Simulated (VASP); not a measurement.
A run of VASP 6.6.1 is set up as follows.

INCAR

```
PREC = Accurate ; ENCUT = 400
EDIFF = 1E-6 ; ISMEAR = 0
SIGMA = 0.04 ; LREAL = False
LASPH = True ; NELM = 120
ALGO = Normal ; ISIF = 2
LWAVE = False ; LCHARG = False
LDIPOL = True ; IDIPOL = 3
DIPOL = 0.5 0.5 0.403 ; GGA = PE
IVDW = 12 ; NBANDS = 18
GGA_COMPAT = False ; NELMDL = -8
```

KPOINTS

```
Automatic mesh
0
Gamma
  12 12 1
```

The input POSCAR:

```
HfS2
1.0
    3.5941797334      0.0000000000      0.0000000000
   -1.7970898667      3.1126509549      0.0000000000
    0.0000000000      0.0000000000     22.4800000000
S Hf
2 1
Direct
    0.3333333333      0.6666666667      0.3378875476
    0.6666666667      0.3333333333      0.4684644621
    0.0000000000      0.0000000000      0.4030291621
```

Potentials or basis: VASP PAW PBE potentials, release 64 (S, Hf_pv).

Launch:

```sh
$ cat potpaw_PBE.64/S/POTCAR potpaw_PBE.64/Hf_pv/POTCAR > POTCAR
$ mpirun -np 1 vasp_std > vasp.out
```

Problem. What does it give for the dispersion energy per atom?

Solution. -0.231 eV.

Problem. Predict the band gap on the k mesh.

Solution. 1.14 eV (least direct gap 2.06 eV).

Problem. What does it give for the largest force?

Solution. 0.112 eV/Å.

Forces on the atoms (eV/Å):
```
S    0.000  0.000  0.052
S    0.000  0.000 -0.112
Hf   0.000  0.000  0.060
```

Caveat: spin-orbit coupling is left out, which moves the levels of the heavy elements.

Cost: the PBE+D3(BJ) single point behind this (3 atoms in its input) took 38 s (wall time) on one MPI rank of Intel Xeon 6975P-C (Granite Rapids). The host was shared with other jobs, which can slow a run.
